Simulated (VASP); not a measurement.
# GaN (P3m1) in VASP: notebook

GaN is run at these levels: PBE; tasks: single point.

Program: VASP 6.6.1. These are calculated values, not measurements. Logs are shortened: lines on timing, memory, paths and dates and some standing lists are left out, and cuts for length are marked.

**1. The cell of the first run**

It takes space group P3m1 (No. 156, trigonal). The conventional cell has a = 3.218 Å, b = 3.218 Å, c = 11.486 Å, α = 90.00°, β = 90.00°, γ = 120.00°. Within 2.6 Å of Ga (site symmetry 3m) lie 4 N at 1.97 to 1.98 Å. Within 2.6 Å of Ga (site symmetry 3m) lie 4 N at 1.97 to 1.98 Å. Within 2.6 Å of Ga (site symmetry 3m) lie 3 N at 1.97 Å. Ga (site symmetry 3m) has 4 N at 1.97 to 1.98 Å within 2.6 Å. Within 2.6 Å of N (site symmetry 3m) lie 4 Ga at 1.97 to 1.98 Å. N (site symmetry 3m) has 4 Ga at 1.97 to 1.98 Å within 2.6 Å. Within 2.6 Å of N (site symmetry 3m) lie 3 Ga at 1.97 Å. Within 2.6 Å of N (site symmetry 3m) lie 4 Ga at 1.97 to 1.98 Å.

**2. Single point, PBE**

Contents of INCAR:

```
SYSTEM = GaN
  PREC = Accurate
  ENCUT = 520
  EDIFF = 1E-6
  ISMEAR = 0
  SIGMA = 0.05
  LREAL = .FALSE.
  LASPH = .TRUE.
  NELM = 100
  ALGO = Normal
  ISIF = 2
  LWAVE = .FALSE.
  LCHARG = .TRUE.
  GGA = PE
  LELF = .TRUE.
  LVHAR = .TRUE.
  NBANDS = 46
```

Contents of KPOINTS:

```
Automatic mesh
0
G
  10 10 3
  0 0 0
```

Contents of POSCAR:

```
GaN
1.0
   -3.2184289111      0.0000000000      0.0000000000
   -1.6092144555     -2.7872411973      0.0000000000
    0.0000000000      0.0000000000     11.4860608832
Ga N
4 4
Direct
    0.3333333333      0.3333333333      0.1422501968
    0.3333333333      0.3333333333      0.5987191721
    0.6666666667      0.6666666667      0.8269536598
    0.6666666667      0.6666666667      0.3704846845
    0.3333333333      0.3333333333      0.7706877538
    0.3333333333      0.3333333333      0.3142187785
    0.6666666667      0.6666666667      0.0859842908
    0.6666666667      0.6666666667      0.5424532661
```

Potentials or basis: VASP PAW PBE potentials, release 64 (Ga_d, N).

Started as:

```console
$ cat potpaw_PBE.64/Ga_d/POTCAR potpaw_PBE.64/N/POTCAR > POTCAR
$ mpirun -np 1 vasp_std > vasp.out
```

OUTCAR:

```text
SYSTEM = GaN
   PREC = Accurate
   ENCUT = 520
   EDIFF = 1E-6
   ISMEAR = 0
   LREAL = .FALSE.
   LASPH = .TRUE.
   NELM = 100
   ISIF = 2
   GGA = PE

 ion  position               nearest neighbor table
   1  0.333  0.333  0.142-   7 1.97   7 1.97   7 1.97   6 1.98
   2  0.333  0.333  0.599-   8 1.97   8 1.97   8 1.97   5 1.98
   3  0.667  0.667  0.827-   5 1.97   5 1.97   5 1.97
   4  0.667  0.667  0.370-   6 1.97   6 1.97   6 1.97   8 1.98
   5  0.333  0.333  0.771-   3 1.97   3 1.97   3 1.97   2 1.98
   6  0.333  0.333  0.314-   4 1.97   4 1.97   4 1.97   1 1.98
   7  0.667  0.667  0.086-   1 1.97   1 1.97   1 1.97
   8  0.667  0.667  0.542-   2 1.97   2 1.97   2 1.97   4 1.98

  LATTYP: Found a hexagonal cell.
 ALAT       =     3.2184289111
 C/A-ratio  =     3.5688409471

  Lattice vectors:

 A1 = (   1.6092144555,   2.7872411973,   0.0000000000)
 A2 = (  -3.2184289111,   0.0000000000,   0.0000000000)
 A3 = (   0.0000000000,   0.0000000000,  11.4860608832)

Analysis of symmetry for initial positions (statically):
=====================================================================
 Subroutine PRICEL returns:
 Original cell was already a primitive cell.

 Routine SETGRP: Setting up the symmetry group for a
 hexagonal supercell.

 Subroutine GETGRP returns: Found  6 space group operations
 (whereof  6 operations were pure point group operations)
 out of a pool of 24 trial point group operations.

The static configuration has the point symmetry C_3v.

Analysis of symmetry for dynamics (positions and initial velocities):
=====================================================================
 Subroutine PRICEL returns:
 Original cell was already a primitive cell.

 Routine SETGRP: Setting up the symmetry group for a
 hexagonal supercell.

 Subroutine GETGRP returns: Found  6 space group operations
 (whereof  6 operations were pure point group operations)
 out of a pool of 24 trial point group operations.

The dynamic configuration has the point symmetry C_3v.

 Subroutine INISYM returns: Found  6 space group operations
 (whereof  6 operations are pure point group operations),
 and found     1 'primitive' translations

----------------------------------------------------------------------------------------

                                     Primitive cell

  volume of cell :     103.0361

  direct lattice vectors                    reciprocal lattice vectors
    -3.218428911  0.000000000  0.000000000    -0.310710607  0.179388852  0.000000000
    -1.609214456 -2.787241197  0.000000000     0.000000000 -0.358777705  0.000000000
     0.000000000  0.000000000 11.486060883     0.000000000  0.000000000  0.087062049

  length of vectors
     3.218428911  3.218428911 11.486060883     0.358777705  0.358777705  0.087062049

  position of ions in fractional coordinates (direct lattice)
     0.333333333  0.333333333  0.142250197
     0.333333333  0.333333333  0.598719172
     0.666666667  0.666666667  0.826953660
     0.666666667  0.666666667  0.370484684
     0.333333333  0.333333333  0.770687754
     0.333333333  0.333333333  0.314218778
     0.666666667  0.666666667  0.085984291
     0.666666667  0.666666667  0.542453266

  ion indices of the primitive-cell ions
   primitive index   ion index
                 1           1
                 2           2
                 3           3
                 4           4
                 5           5
                 6           6
                 7           7
                 8           8

----------------------------------------------------------------------------------------

 KPOINTS: Automatic mesh

Automatic generation of k-mesh.
 Grid dimensions read from file:
 generate k-points for:   10   10    3

 Generating k-lattice:

  Cartesian coordinates                     Fractional coordinates (reciprocal lattice)
    -0.031071061  0.017938885  0.000000000     0.100000000  0.000000000  0.000000000
     0.000000000 -0.035877770  0.000000000     0.000000000  0.100000000  0.000000000
     0.000000000  0.000000000  0.029020683     0.000000000  0.000000000  0.333333333

  Length of vectors
     0.035877770  0.035877770  0.029020683

  Shift w.r.t. Gamma in fractional coordinates (k-lattice)
     0.000000000  0.000000000  0.000000000

 Subroutine IBZKPT returns following result:
 ===========================================

 Found     36 irreducible k-points:

 Following reciprocal coordinates:
            Coordinates               Weight
  0.000000  0.000000  0.000000      1.000000
  0.100000 -0.000000  0.000000      6.000000
  0.200000 -0.000000  0.000000      6.000000
  0.300000 -0.000000  0.000000      6.000000
  0.400000 -0.000000  0.000000      6.000000
  0.500000 -0.000000  0.000000      3.000000
[... 16 lines left out ...]
  0.400000  0.400000  0.333333      6.000000
  0.500000 -0.000000  0.333333      6.000000
 [... further k-points ...]
   k-points           NKPTS =     36   k-points in BZ     NKDIM =     36   number of bands    NBANDS=     46
   number of dos      NEDOS =    301   number of ions     NIONS =      8
   total plane-waves  NPLWV =  51840
   dimension x,y,z NGX =    24 NGY =   24 NGZ =   90
   dimension x,y,z NGXF=    48 NGYF=   48 NGZF=  180
   ions per type =               4   4
   NGX,Y,Z   is equivalent  to a cutoff of  12.40, 12.40, 13.03 a.u.
   NGXF,Y,Z  is equivalent  to a cutoff of  24.79, 24.79, 26.05 a.u.
 SYSTEM =  GaN
   PREC   = accura    normal or accurate (medium, high low for compatibility)
   ISTART =      0    job   : 0-new  1-cont  2-samecut
   ICHARG =      2    charge: 1-file 2-atom 10-const
   ISPIN  =      1    spin polarized calculation?
   LNONCOLLINEAR =      F non collinear calculations
   LSORBIT =      F    spin-orbit coupling
   LASPH  =      T    aspherical Exc in radial PAW
   ENCUT  =  520.0 eV  38.22 Ry    6.18 a.u.   5.98  5.98 21.36*2*pi/ulx,y,z
   NELM   =    100;   NELMIN=  2; NELMDL= -5     # of ELM steps
   EDIFF  = 0.1E-05   stopping-criterion for ELM
   LREAL  =      F    real-space projection
   EDIFFG = 0.1E-04   stopping-criterion for IOM
   NSW    =      0    number of steps for IOM
   IBRION =     -1    ionic relax: 0-MD 1-quasi-New 2-CG
   NFREE  =      0    steps in history (QN), initial steepest desc. (CG)
   ISIF   =      2    stress and relaxation
   ISYM   =      2    0-nonsym 1-usesym 2-fastsym
   POTIM  = 0.5000    time-step for ionic-motion
   TEBEG  =    0.0;   TEEND  =   0.0 temperature during run
   PSTRESS=    0.0 pullay stress
   NELECT =      72.0000    total number of electrons
   NUPDOWN=      -1.0000    fix difference up-down
   EMIN   =  10.00;   EMAX   =-10.00  energy-range for DOS
   EFERMI =   0.00;   METHOD = LEGACY
   ISMEAR =     0;   SIGMA  =   0.05  broadening in eV -4-tet -1-fermi 0-gaus
   EFERMI_NEDOS =   21; number of points for ismear=-14 and -15
   IALGO  =     38    algorithm
   IMIX   =      4    mixing-type and parameters
     AMIX     =   0.40;   BMIX     =  1.00
     AMIX_MAG =   1.60;   BMIX_MAG =  1.00
  volume/ion in A,a.u.               =      12.88        86.92
  Fermi-wavevector in a.u.,A,eV,Ry     =   1.452744  2.745288 28.714627  2.110466
  Thomas-Fermi vector in A             =   2.570091
   LORBIT       =      0    0 simple, 1 ext, 2 COOP (PROOUT), +10 PAW based schemes
   GGA     = PE    functional components
   LHFCALC =     F    Hartree Fock is set to
   AEXX    =    0.0000 exact exchange contribution
   IVDW    =     0    specifies the selected vdW correction
   LEPSILON=     F    determine dielectric tensor
   LRPA    =     F    only Hartree local field effects (RPA)
 non-spin polarized calculation
 Gauss-broadening in eV      SIGMA  =   0.05
  energy-cutoff  :      520.00
  volume of cell :      103.04
 maximum number of plane-waves:      2808
   NGX = 11   NGY = 11   NGZ = 43

 number of electron      71.9999959 magnetization

 Free energy of the ion-electron system (eV)
  ---------------------------------------------------
  ext. energy  EPLUGINS =         0.00000000
  ---------------------------------------------------
  free energy    TOTEN  =       -46.89404441 eV

  energy without entropy =      -46.89369026  energy(sigma->0) =      -46.89386734

 E-fermi :   5.2585     XC(G=0): -10.9748

 val. band max:        5.2244696775   @ k =   0.0000   0.0000   0.0000
 cond. band min:       5.3887229930   @ k =   0.1000  -0.0000   0.0000
 fundamental gap:      0.1642533155
 Fermi energy:         5.2585119608

 k-point     1 :       0.0000    0.0000    0.0000
  band No.  band energies     occupation
      1     -12.3104      2.00000
      2     -11.6285      2.00000
      3     -10.8457      2.00000
      4     -10.4689      2.00000
      5     -10.4689      2.00000
      6     -10.2942      2.00000
[... 38 lines left out ...]
     45      13.1968      0.00000
     46      13.9475      0.00000

 k-point     2 :       0.1000   -0.0000    0.0000
  band No.  band energies     occupation
      1     -12.2453      2.00000
      2     -11.5750      2.00000
      3     -10.7929      2.00000
      4     -10.4650      2.00000
      5     -10.4553      2.00000
      6     -10.3017      2.00000
[... 38 lines left out ...]
     45      13.4494      0.00000
     46      13.4785      0.00000

 k-point     3 :       0.2000   -0.0000    0.0000
  band No.  band energies     occupation
      1     -12.0922      2.00000
      2     -11.4464      2.00000
      3     -10.6664      2.00000
      4     -10.4433      2.00000
      5     -10.4241      2.00000
      6     -10.3146      2.00000
[... 38 lines left out ...]
     45      12.9057      0.00000
     46      13.8648      0.00000

 k-point     4 :       0.3000   -0.0000    0.0000
  band No.  band energies     occupation
      1     -11.9457      2.00000
      2     -11.3171      2.00000
      3     -10.5406      2.00000
      4     -10.4181      2.00000
      5     -10.3977      2.00000
      6     -10.3164      2.00000
[... 920 lines left out ...]
     45      12.8148      0.00000
     46      13.6130      0.00000

 k-point    23 :       0.4000    0.4000    0.3333
  band No.  band energies     occupation
      1     -11.8637      2.00000
      2     -11.2417      2.00000
      3     -10.4678      2.00000
      4     -10.4147      2.00000
      5     -10.3866      2.00000
      6     -10.3010      2.00000
[... 38 lines left out ...]
     45      12.7726      0.00000
     46      13.6370      0.00000

 k-point    24 :       0.5000   -0.0000    0.3333
  band No.  band energies     occupation
      1     -11.8401      2.00000
      2     -11.2199      2.00000
      3     -10.4469      2.00000
      4     -10.4170      2.00000
      5     -10.3843      2.00000
      6     -10.2922      2.00000
[... 38 lines left out ...]
     45      12.7637      0.00000
     46      13.6784      0.00000

 [... further k-points ...]
[... 5 lines left out ...]
  --------------------------------------------------------------------------------------
  -------------------------------------------------------------------------------------
  Total       -0.4166185     -0.4166185     -4.4970893      0.0000000      0.0000000     -0.0000000
  in kB       -6.4782780     -6.4782780    -69.9282248      0.0000000      0.0000000     -0.0000000
  external PRESSURE =     -27.6282603 kB  Pullay stress =       0.0000000 kB

 VOLUME and BASIS-vectors are now :
 -----------------------------------------------------------------------------
  energy-cutoff  :      520.00
  volume of cell :      103.04
      direct lattice vectors                 reciprocal lattice vectors
    -3.218428911  0.000000000  0.000000000    -0.310710607  0.179388852  0.000000000
    -1.609214456 -2.787241197  0.000000000     0.000000000 -0.358777705  0.000000000
     0.000000000  0.000000000 11.486060883     0.000000000  0.000000000  0.087062049

 POSITION                                       TOTAL-FORCE (eV/Angst)
 -----------------------------------------------------------------------------------
     -1.60921     -0.92908      1.63389         0.000000      0.000000     -1.843267
     -1.60921     -0.92908      6.87692        -0.000000     -0.000000     -0.845595
     -3.21843     -1.85816      9.49844         0.000000      0.000000      1.248956
     -3.21843     -1.85816      4.25541         0.000000     -0.000000     -0.855255
     -1.60921     -0.92908      8.85217        -0.000000      0.000000      0.926171
     -1.60921     -0.92908      3.60914        -0.000000      0.000000      0.924384
     -3.21843     -1.85816      0.98762         0.000000      0.000000     -0.349293
     -3.21843     -1.85816      6.23065        -0.000000      0.000000      0.793900
 -----------------------------------------------------------------------------------
    total drift:                               -0.000001     -0.000001      0.000144

  FREE ENERGIE OF THE ION-ELECTRON SYSTEM (eV)
  ---------------------------------------------------
  free  energy   TOTEN  =       -46.8940444093 eV

  energy  without entropy=      -46.8936902611  energy(sigma->0) =      -46.89386734
```

Wall time 2.3 min (1 thread of Intel Xeon 6975P-C (Granite Rapids), shared host); peak memory 0.28 GiB.

Results:

* Free energy: -46.8940 eV
* Pressure: -2.8 GPa
* Largest force: 1.843 eV/Å
* Band gap on the k mesh: zero (filled and empty bands touch)

Forces on the atoms (eV/Å):
```
Ga   0.000  0.000 -1.843
Ga   0.000  0.000 -0.846
Ga   0.000  0.000  1.249
Ga   0.000  0.000 -0.855
N    0.000  0.000  0.926
N    0.000  0.000  0.924
N    0.000  0.000 -0.349
N    0.000  0.000  0.794
```

Levels at points of the mesh, in eV from the Fermi level:
```
           k point  band 33  band 34  band 35  band 36  band 37  band 38  band 39  band 40
(0.00, 0.00, 0.00)    -1.36    -1.04    -0.58    -0.03    -0.03     2.02     2.74     3.30
(0.50, 0.00, 0.00)    -2.82    -2.65    -1.36    -1.30     1.24     2.55     3.49     3.82
```

Caveat: forces of over 1 eV/Å act on the atoms, so gaps and moduli don't describe the material at rest.

**3. Single point, PBE**

This run uses another cell than the first one, of 13.44 Å³/atom, 1.044 times its volume.

Contents of INCAR:

```
  PREC = Accurate
  ENCUT = 520
  EDIFF = 1E-7
  ISMEAR = 0
  SIGMA = 0.05
  LREAL = False
  LASPH = True
  NELM = 80
  ALGO = Normal
  ISIF = 2
  LWAVE = False
  LCHARG = True
  GGA = PE
  LELF = True
  LVHAR = True
  NBANDS = 46
```

Contents of KPOINTS:

```
Automatic mesh
0
Gamma
  10 10 3
```

Contents of POSCAR:

```
GaN
1.0
   -3.2184289111      0.0000000000      0.0000000000
   -1.6092144555     -2.7872411973      0.0000000000
    0.0000000000      0.0000000000     11.9860608832
Ga N
4 4
Direct
    0.3333333333      0.3333333333      0.1363162124
    0.3333333333      0.3333333333      0.5737435284
    0.6666666667      0.6666666667      0.7924571864
    0.6666666667      0.6666666667      0.3550298704
    0.3333333333      0.3333333333      0.7385384196
    0.3333333333      0.3333333333      0.3011111036
    0.6666666667      0.6666666667      0.0823974456
    0.6666666667      0.6666666667      0.5198247616
```

Potentials or basis: VASP PAW PBE potentials, release 64 (Ga_d, N).

Started as:

```console
$ cat potpaw_PBE.64/Ga_d/POTCAR potpaw_PBE.64/N/POTCAR > POTCAR
$ mpirun -np 1 vasp_std > vasp.out
```

Wall time 2.7 min (1 thread of Intel Xeon 6975P-C (Granite Rapids), shared host); peak memory 0.28 GiB.

Results (log left out):

- Free energy: -46.1929 eV
- Pressure: -1.8 GPa
- Largest force: 2.029 eV/Å
- Band gap on the k mesh: zero (band 36 reaches 4.98 eV, above the bottom of band 37 at 4.84 eV)

Forces in eV/Å, atoms in the order of the input:
```
Ga   0.000  0.000 -2.029
Ga   0.000  0.000 -1.021
Ga   0.000  0.000  0.592
Ga   0.000  0.000 -1.002
N    0.000  0.000  1.067
N    0.000  0.000  1.089
N    0.000  0.000  0.397
N    0.000  0.000  0.906
```

Stress tensor (GPa, compression positive):
```
-0.64  0.00  0.00
 0.00 -0.64  0.00
 0.00  0.00 -4.10
```

Levels at points of the mesh, in eV from the Fermi level:
```
           k point  band 32  band 33  band 34  band 35  band 36  band 37  band 38  band 39  band 40  band 41
(0.00, 0.00, 0.00)    -1.35    -1.35    -1.01    -0.90     0.11     0.11     1.86     2.64     2.93     4.21
(0.50, 0.00, 0.00)    -3.58    -2.78    -2.65    -1.17    -0.90     0.59     2.32     3.31     3.78     4.63
```

Caveat: forces of over 1 eV/Å act on the atoms, so gaps and moduli don't describe the material at rest.

**4. Single point, PBE**

This run uses another cell than the first one, of 14.00 Å³/atom, 1.087 times its volume.

Contents of INCAR:

```
SYSTEM = GaN
PREC     = Accurate       ! precision mode
ENCUT    = 520            ! plane-wave cutoff, eV
EDIFF    = 1E-6           ! SCF threshold, eV
ISMEAR   = 0              ! smearing method
SIGMA    = 0.05           ! smearing width, eV
LREAL    = .FALSE.        ! projectors in reciprocal space
LASPH    = .TRUE.         ! aspherical terms in the spheres
NELM     = 100            ! most SCF steps
ALGO     = Normal         ! electronic algorithm
ISIF     = 2              ! what is computed and relaxed
LWAVE    = .FALSE.        ! write WAVECAR
LCHARG   = .TRUE.         ! write CHGCAR
GGA      = PE             ! functional
LELF     = .TRUE.         ! ELF
LVHAR    = .TRUE.       
NBANDS   = 46             ! bands
```

Contents of KPOINTS:

```
Automatic mesh
0
G
  10 10 3
  0 0 0
```

Contents of POSCAR:

```
GaN
1.0
   -3.2184289111      0.0000000000      0.0000000000
   -1.6092144555     -2.7872411973      0.0000000000
    0.0000000000      0.0000000000     12.4860608832
Ga N
4 4
Direct
    0.3333333333      0.3333333333      0.1308574767
    0.3333333333      0.3333333333      0.5507681668
    0.6666666667      0.6666666667      0.7607235118
    0.6666666667      0.6666666667      0.3408128218
    0.3333333333      0.3333333333      0.7089639034
    0.3333333333      0.3333333333      0.2890532133
    0.6666666667      0.6666666667      0.0790978683
    0.6666666667      0.6666666667      0.4990085584
```

Started as:

```console
$ cat potpaw_PBE.64/Ga_d/POTCAR potpaw_PBE.64/N/POTCAR > POTCAR
$ mpirun -np 1 vasp_std > vasp.out
```

Wall time 2.8 min (1 thread of Intel Xeon 6975P-C (Granite Rapids), shared host); peak memory 0.29 GiB.

The run converged. Its results:

| Property | Result |
| --- | --- |
| Free energy | -45.7831 eV |
| Pressure | -1.0 GPa |
| Largest force | 1.945 eV/Å |
| Band gap on the k mesh | zero (band 36 reaches 4.59 eV, above the bottom of band 37 at 4.23 eV) |

Forces in eV/Å, atoms in the order of the input:
```
Ga   0.000  0.000 -1.945
Ga   0.000  0.000 -1.100
Ga   0.000  0.000  0.159
Ga   0.000  0.000 -1.053
N    0.000  0.000  1.080
N    0.000  0.000  1.160
N    0.000  0.000  0.771
N    0.000  0.000  0.928
```

Stress tensor (GPa, compression positive):
```
-0.87  0.00  0.00
 0.00 -0.87  0.00
 0.00  0.00 -1.31
```

Levels at points of the mesh, in eV from the Fermi level:
| k point | band 32 | band 33 | band 34 | band 35 | band 36 | band 37 | band 38 | band 39 | band 40 | band 41 |
| --- | --- | --- | --- | --- | --- | --- | --- | --- | --- | --- |
| (0.00, 0.00, 0.00) | -1.15 | -1.15 | -1.06 | -0.61 | 0.28 | 0.28 | 1.98 | 2.66 | 2.98 | 4.29 |
| (0.50, 0.00, 0.00) | -3.41 | -2.58 | -2.45 | -0.99 | -0.48 | 0.42 | 2.39 | 3.44 | 3.96 | 4.84 |

Caveat: forces of over 1 eV/Å act on the atoms, so gaps and moduli don't describe the material at rest.

[end of part 1 of 2]
